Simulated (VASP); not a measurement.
# Cs (C2/m) in VASP: single point with PBE+D3(BJ)

Aim: the single point of Cs with PBE+D3(BJ).

Everything below comes from runs of VASP 6.6.1. Logs are shortened: lines on timing, memory, paths and dates and some standing lists are left out, and cuts for length are marked.

## (1) The cell of the first run

The structure is monoclinic, space group C2/m (No. 12). The conventional cell has a = 6.038 Å, b = 8.676 Å, c = 5.110 Å, α = 90.00°, β = 120.26°, γ = 90.00°.

## (2) Single point, PBE+D3(BJ)

File POSCAR:

```
Cs
1.0
    3.0190110000     -4.3381320000      0.0000000000
    3.0190110000      4.3381320000      0.0000000000
   -2.5749360000      0.0000000000      4.4138870000
Cs
1
Direct
    0.0000000000      0.0000000000      0.5000000000
```

File INCAR.step1:

```
SYSTEM = Cs
  ALGO = Normal
  EDIFF = 1E-6
  ENCUT = 400
  GGA = PE
  GGA_COMPAT = .False.
  ISIF = 2
  ISMEAR = 0
  IVDW = 12
  LASPH = .True.
  LCHARG = .True.
  LORBIT = 11
  LREAL = .False.
  LWAVE = .False.
  NBANDS = 10
  NEDOS = 2001
  NELM = 120
  PREC = Accurate
  SIGMA = 0.1
```

File KPOINTS.step1:

```
k-points
0
Gamma
  4 4 4
  0 0 0
```

File INCAR.step2:

```
SYSTEM = Cs
  ALGO = Normal
  EDIFF = 1E-6
  ENCUT = 400
  GGA = PE
  GGA_COMPAT = .False.
  ICHARG = 11
  ISIF = 2
  ISMEAR = -5
  IVDW = 12
  LASPH = .True.
  LCHARG = .False.
  LORBIT = 10
  LREAL = .False.
  LWAVE = .False.
  NBANDS = 10
  NEDOS = 2001
  NELM = 120
  PREC = Accurate
  SIGMA = 0.1
```

File KPOINTS.step2:

```
k-points
0
Gamma
  6 6 6
  0 0 0
```

Potentials or basis: VASP PAW PBE potentials, release 64 (Cs_sv).

On the command line:

```
cat potpaw_PBE.64/Cs_sv/POTCAR > POTCAR
cp INCAR.step1 INCAR
cp KPOINTS.step1 KPOINTS
mpirun -np 1 vasp_std > vasp.out
cp INCAR.step2 INCAR
cp KPOINTS.step2 KPOINTS
mpirun -np 1 vasp_std > vasp.out
```

OUTCAR:

```text
SYSTEM = Cs
   EDIFF = 1E-6
   ENCUT = 400
   GGA = PE
   ICHARG = 11
   ISIF = 2
   ISMEAR = -5
   IVDW = 12
   LASPH = .True.
   LORBIT = 10
   LREAL = .False.
   NELM = 120
   PREC = Accurate
 IVDW          = 12

 ion  position               nearest neighbor table
   1  0.000  0.000  0.500-

  LATTYP: Found a base centered monoclinic cell.
 ALAT       =     6.0380220000
 B/A-ratio  =     1.4369381231
 C/A-ratio  =     0.8463132639
 COS(beta)  =    -0.5038956400

  Lattice vectors:

 A1 = (   3.0190110000,  -4.3381320000,   0.0000000000)
 A2 = (   3.0190110000,   4.3381320000,   0.0000000000)
 A3 = (  -2.5749360000,   0.0000000000,   4.4138870000)

Analysis of symmetry for initial positions (statically):
=====================================================================
 Subroutine PRICEL returns:
 Original cell was already a primitive cell.

 Routine SETGRP: Setting up the symmetry group for a
 base centered monoclinic supercell.

 Subroutine GETGRP returns: Found  4 space group operations
 (whereof  4 operations were pure point group operations)
 out of a pool of  4 trial point group operations.

The static configuration has the point symmetry C_2h.

Analysis of symmetry for dynamics (positions and initial velocities):
=====================================================================
 Subroutine PRICEL returns:
 Original cell was already a primitive cell.

 Routine SETGRP: Setting up the symmetry group for a
 base centered monoclinic supercell.

 Subroutine GETGRP returns: Found  4 space group operations
 (whereof  4 operations were pure point group operations)
 out of a pool of  4 trial point group operations.

The dynamic configuration has the point symmetry C_2h.

 Subroutine INISYM returns: Found  4 space group operations
 (whereof  4 operations are pure point group operations),
 and found     1 'primitive' translations

----------------------------------------------------------------------------------------

                                     Primitive cell

  volume of cell :     115.6162

  direct lattice vectors                    reciprocal lattice vectors
     3.019011000 -4.338132000  0.000000000     0.165617151 -0.115256982  0.096616330
     3.019011000  4.338132000  0.000000000     0.165617151  0.115256982  0.096616330
    -2.574936000  0.000000000  4.413887000     0.000000000  0.000000000  0.226557680

  length of vectors
     5.285245185  5.285245185  5.110058107     0.223713942  0.223713942  0.226557680

  position of ions in fractional coordinates (direct lattice)
     1.000000000  1.000000000  0.500000000

  ion indices of the primitive-cell ions
   primitive index   ion index
                 1           1

----------------------------------------------------------------------------------------

 KPOINTS: k-points

Automatic generation of k-mesh.
 Grid dimensions read from file:
 generate k-points for:    6    6    6

 Generating k-lattice:

  Cartesian coordinates                     Fractional coordinates (reciprocal lattice)
     0.027602858 -0.019209497  0.016102722     0.166666667  0.000000000  0.000000000
     0.027602858  0.019209497  0.016102722     0.000000000  0.166666667  0.000000000
     0.000000000  0.000000000  0.037759613     0.000000000  0.000000000  0.166666667

  Length of vectors
     0.037285657  0.037285657  0.037759613

  Shift w.r.t. Gamma in fractional coordinates (k-lattice)
     0.000000000  0.000000000  0.000000000

 TETIRR: Found    632 inequivalent tetrahedra from     1296

 Subroutine IBZKPT returns following result:
 ===========================================

 Found     68 irreducible k-points:

 Following reciprocal coordinates:
            Coordinates               Weight
  0.000000  0.000000  0.000000      1.000000
  0.166667  0.000000  0.000000      4.000000
  0.333333  0.000000 -0.000000      4.000000
  0.500000  0.000000 -0.000000      2.000000
  0.166667  0.166667  0.000000      2.000000
  0.333333  0.166667 -0.000000      4.000000
[... 16 lines left out ...]
 -0.333333  0.166667  0.166667      4.000000
 -0.166667  0.166667  0.166667      4.000000
 [... further k-points ...]
   k-points           NKPTS =     68   k-points in BZ     NKDIM =     68   number of bands    NBANDS=     10
   number of dos      NEDOS =   2001   number of ions     NIONS =      1
   total plane-waves  NPLWV =  46656
   dimension x,y,z NGX =    36 NGY =   36 NGZ =   36
   dimension x,y,z NGXF=    72 NGYF=   72 NGZF=   72
   ions per type =               1
   NGX,Y,Z   is equivalent  to a cutoff of  11.32, 11.32, 11.71 a.u.
   NGXF,Y,Z  is equivalent  to a cutoff of  22.65, 22.65, 23.42 a.u.
 SYSTEM =  Cs
   PREC   = accura    normal or accurate (medium, high low for compatibility)
   ISTART =      0    job   : 0-new  1-cont  2-samecut
   ICHARG =     11    charge: 1-file 2-atom 10-const
   ISPIN  =      1    spin polarized calculation?
   LNONCOLLINEAR =      F non collinear calculations
   LSORBIT =      F    spin-orbit coupling
   LASPH  =      T    aspherical Exc in radial PAW
   ENCUT  =  400.0 eV  29.40 Ry    5.42 a.u.   8.62  8.62  8.33*2*pi/ulx,y,z
   NELM   =    120;   NELMIN=  2; NELMDL=  0     # of ELM steps
   EDIFF  = 0.1E-05   stopping-criterion for ELM
   LREAL  =      F    real-space projection
[... 7 lines left out ...]
   TEBEG  =    0.0;   TEEND  =   0.0 temperature during run
   PSTRESS=    0.0 pullay stress
   NELECT =       9.0000    total number of electrons
   NUPDOWN=      -1.0000    fix difference up-down
   EMIN   =  10.00;   EMAX   =-10.00  energy-range for DOS
   EFERMI =   0.00;   METHOD = LEGACY
   ISMEAR =    -5;   SIGMA  =   0.10  broadening in eV -4-tet -1-fermi 0-gaus
   EFERMI_NEDOS =   21; number of points for ismear=-14 and -15
   IALGO  =     38    algorithm
   IMIX   =      4    mixing-type and parameters
     AMIX     =   0.40;   BMIX     =  1.00
     AMIX_MAG =   1.60;   BMIX_MAG =  1.00
  volume/ion in A,a.u.               =     115.62       780.22
  Fermi-wavevector in a.u.,A,eV,Ry     =   0.699009  1.320936  6.647992  0.488614
  Thomas-Fermi vector in A             =   1.782770
   LORBIT       =     10    0 simple, 1 ext, 2 COOP (PROOUT), +10 PAW based schemes
   GGA     = PE    functional components
   LHFCALC =     F    Hartree Fock is set to
   AEXX    =    0.0000 exact exchange contribution
   IVDW    =    12    specifies the selected vdW correction
   LEPSILON=     F    determine dielectric tensor
   LRPA    =     F    only Hartree local field effects (RPA)
 non-spin polarized calculation
 Fermi weights with tetrahedron method with Bloechl corrections
  energy-cutoff  :      400.00
  volume of cell :      115.62
 maximum number of plane-waves:      2123
 NGX is ok and might be reduce to    36

 number of electron       8.9999999 magnetization

 Free energy of the ion-electron system (eV)
  ---------------------------------------------------
  ext. energy  EPLUGINS =         0.00000000
  ---------------------------------------------------
  free energy    TOTEN  =        -0.84754382 eV

  energy without entropy =       -0.84754382  energy(sigma->0) =       -0.84754382

 E-fermi :   0.4502     XC(G=0):  -5.3907

 val. band max:        0.4610764291   @ k =   0.5000   0.0000   0.1667
 cond. band min:       0.4529695151   @ k =   0.1667   0.1667   0.5000
 fundamental gap:     -0.0081069140
 Fermi energy:         0.4501973018

 k-point     1 :       0.0000    0.0000    0.0000
  band No.  band energies     occupation
      1     -23.4187      2.00000
      2     -10.1749      2.00000
      3     -10.1627      2.00000
      4     -10.1499      2.00000
      5      -1.2287      2.00000
      6       2.6908      0.00000
      7       2.8450      0.00000
      8       3.1433      0.00000
      9       3.7681      0.00000
     10       3.9756      0.00000

 k-point     2 :       0.1667    0.0000    0.0000
  band No.  band energies     occupation
      1     -23.4174      2.00000
      2     -10.2019      2.00000
      3     -10.1734      2.00000
      4     -10.1519      2.00000
      5      -0.9482      2.00000
      6       2.4438      0.00000
      7       2.5140      0.00000
      8       3.3278      0.00000
      9       3.7997      0.00000
     10       3.8789      0.00000

 k-point     3 :       0.3333    0.0000   -0.0000
  band No.  band energies     occupation
      1     -23.4148      2.00000
      2     -10.2624      2.00000
      3     -10.1885      2.00000
      4     -10.1540      2.00000
      5      -0.2202      2.11932
      6       1.6927      0.00000
      7       2.1752      0.00000
      8       3.9450      0.00000
      9       3.9861      0.00000
     10       4.1779      0.00000

 k-point     4 :       0.5000    0.0000   -0.0000
  band No.  band energies     occupation
      1     -23.4135      2.00000
      2     -10.2923      2.00000
      3     -10.1958      2.00000
      4     -10.1549      2.00000
      5       0.4078      1.68014
      6       1.1918      0.00000
      7       2.0353      0.00000
      8       3.8271      0.00000
      9       4.4358      0.00000
     10       4.8694      0.00000

 k-point     5 :       0.1667    0.1667    0.0000
  band No.  band energies     occupation
      1     -23.4157      2.00000
      2     -10.2320      2.00000
      3     -10.1925      2.00000
      4     -10.1580      2.00000
      5      -0.4480      2.10626
      6       1.9766      0.00000
      7       2.1689      0.00000
      8       3.7262      0.00000
      9       3.8011      0.00000
     10       4.2512      0.00000

 k-point     6 :       0.3333    0.1667   -0.0000
  band No.  band energies     occupation
      1     -23.4135      2.00000
      2     -10.2697      2.00000
      3     -10.2134      2.00000
      4     -10.1608      2.00000
      5       0.3640      1.42135
      6       1.4182      0.00000
      7       1.9135      0.00000
      8       3.7087      0.00000
      9       4.2807      0.00000
     10       4.5506      0.00000
[... 183 lines left out ...]
 k-point    21 :       0.3333    0.1667    0.1667
  band No.  band energies     occupation
      1     -23.4124      2.00000
      2     -10.2605      2.00000
      3     -10.2167      2.00000
      4     -10.1943      2.00000
      5       0.9768     -0.23260
      6       1.2630      0.00000
      7       1.7058      0.00000
      8       3.3329      0.00000
      9       4.2650      0.00000
     10       4.3933      0.00000

 k-point    22 :       0.5000    0.1667    0.1667
  band No.  band energies     occupation
      1     -23.4124      2.00000
      2     -10.2738      2.00000
      3     -10.1972      2.00000
      4     -10.1889      2.00000
      5       0.3556      1.26453
      6       1.6393      0.00000
      7       1.8255      0.00000
      8       3.9145      0.00000
      9       3.9467      0.00000
     10       4.2391      0.00000

 k-point    23 :      -0.3333    0.1667    0.1667
  band No.  band energies     occupation
      1     -23.4139      2.00000
      2     -10.2444      2.00000
      3     -10.1859      2.00000
      4     -10.1823      2.00000
      5      -0.3579      2.11298
      6       2.1304      0.00000
      7       2.3198      0.00000
      8       3.2074      0.00000
      9       3.7191      0.00000
     10       4.1414      0.00000

 k-point    24 :      -0.1667    0.1667    0.1667
  band No.  band energies     occupation
      1     -23.4153      2.00000
      2     -10.2038      2.00000
      3     -10.1886      2.00000
      4     -10.1837      2.00000
      5      -0.6528      2.04467
      6       2.5188      0.00000
      7       2.6612      0.00000
      8       2.8487      0.00000
      9       3.2620      0.00000
     10       4.2026      0.00000

 [... further k-points ...]

------------------------ aborting loop because EDIFF is reached ----------------------------------------

 Edisp (eV)   -0.08840

 E8    (eV) :    -0.0530

  FORCE on cell =-STRESS in cart. coord.  units (eV):
  Direction    XX          YY          ZZ          XY          YZ          ZX
  --------------------------------------------------------------------------------------
  -------------------------------------------------------------------------------------
  Total      -0.11920    -0.09822    -0.07184     0.00000     0.00000    -0.12206
  in kB      -1.65184    -1.36113    -0.99561     0.00000     0.00000    -1.69152
  external pressure =       -1.34 kB  Pullay stress =        0.00 kB

 VOLUME and BASIS-vectors are now :
 -----------------------------------------------------------------------------
  energy-cutoff  :      400.00
  volume of cell :      115.62
      direct lattice vectors                 reciprocal lattice vectors
     3.019011000 -4.338132000  0.000000000     0.165617151 -0.115256982  0.096616330
     3.019011000  4.338132000  0.000000000     0.165617151  0.115256982  0.096616330
    -2.574936000  0.000000000  4.413887000     0.000000000  0.000000000  0.226557680

 POSITION                                       TOTAL-FORCE (eV/Angst)
 -----------------------------------------------------------------------------------
     -1.28747      0.00000      2.20694        -0.000000      0.000000      0.000000
 -----------------------------------------------------------------------------------
    total drift:                               -0.000000      0.000000      0.000000

  FREE ENERGIE OF THE ION-ELECTRON SYSTEM (eV)
  ---------------------------------------------------
  free  energy   TOTEN  =        -0.9359454648 eV

  energy  without entropy=       -0.9359454648  energy(sigma->0) =       -0.93594546

 total charge

# of ion       s       p       d       tot
------------------------------------------
    1        1.863   4.681   0.009   6.553
```

It took 36 s on 1 thread of AMD EPYC 7R13 (Zen 3), shared host; peak memory 0.18 GiB.

Results:

| Property | Result |
| --- | --- |
| Valence electrons inside the program's atomic spheres | Cs 6.55 |
| Dispersion energy per atom | -0.088 eV |

Caveat: spin-orbit coupling is left out, which moves the levels of the heavy elements.
